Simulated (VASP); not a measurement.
Input of a VASP 6.6.1 run:

POSCAR

```
CdRuBrCl
1.0
    5.5676860000     -0.7697920000     -0.4586650000
   -0.4139030000      5.3423950000      1.2066520000
    0.3436670000      0.7573600000      6.3290350000
Cd Br Cl Ru
2 2 2 2
Direct
    0.9195670000      0.7697790000      0.9252060000
    0.8241940000      0.3001240000      0.7796530000
    0.4649780000      0.9148670000      0.3388430000
    0.9114230000      0.8216240000      0.4573500000
    0.3926440000      0.1497010000      0.6055600000
    0.4447110000      0.8335450000      0.9653780000
    0.1082900000      0.4395780000      0.3379960000
    0.3362620000      0.3216770000      0.9593560000
```

File INCAR.step1:

```
PREC = Accurate
ENCUT = 520
ISMEAR = -1
SIGMA = 0.1
LREAL = False
LASPH = True
NELM = 80
NBANDS = 50
GGA = PE
ALGO = Normal
EDIFF = 1E-4
LWAVE = True
LCHARG = False
```

Contents of INCAR.step2:

```
PREC = Accurate
ENCUT = 520
EDIFF = 1E-6
ISMEAR = -1
SIGMA = 0.1
LREAL = False
LASPH = True
NELM = 80
ALGO = Normal
ISIF = 2
LWAVE = False
LCHARG = True
METAGGA = R2SCAN
LMIXTAU = True
LELF = True
LVHAR = True
NBANDS = 50
ISTART = 1
```

Contents of KPOINTS:

```
Automatic mesh
0
Gamma
  4 4 3
  0.5 0 0.5
```

Potentials or basis: VASP PAW PBE potentials, release 64 (Cd, Br, Cl, Ru_pv).

Run with:

```bash
$ cat potpaw_PBE.64/Cd/POTCAR potpaw_PBE.64/Br/POTCAR potpaw_PBE.64/Cl/POTCAR potpaw_PBE.64/Ru_pv/POTCAR > POTCAR
$ cp INCAR.step1 INCAR
$ mpirun -np 1 vasp_std > vasp.out
$ cp INCAR.step2 INCAR
$ mpirun -np 1 vasp_std > vasp.out
```

(1) Estimate the pressure.

(2) Predict the largest force.

## Answers

(1) 0.3 GPa.

(2) 4.505 eV/Å.

Caveat: the PAW data sets were made with another functional, which shifts forces and pressure a little.

The r2SCAN single point behind this (8 atoms in its input) took 24 min (wall time) on one MPI rank of Intel Xeon 8481C. The host was shared with other jobs, which can slow a run.
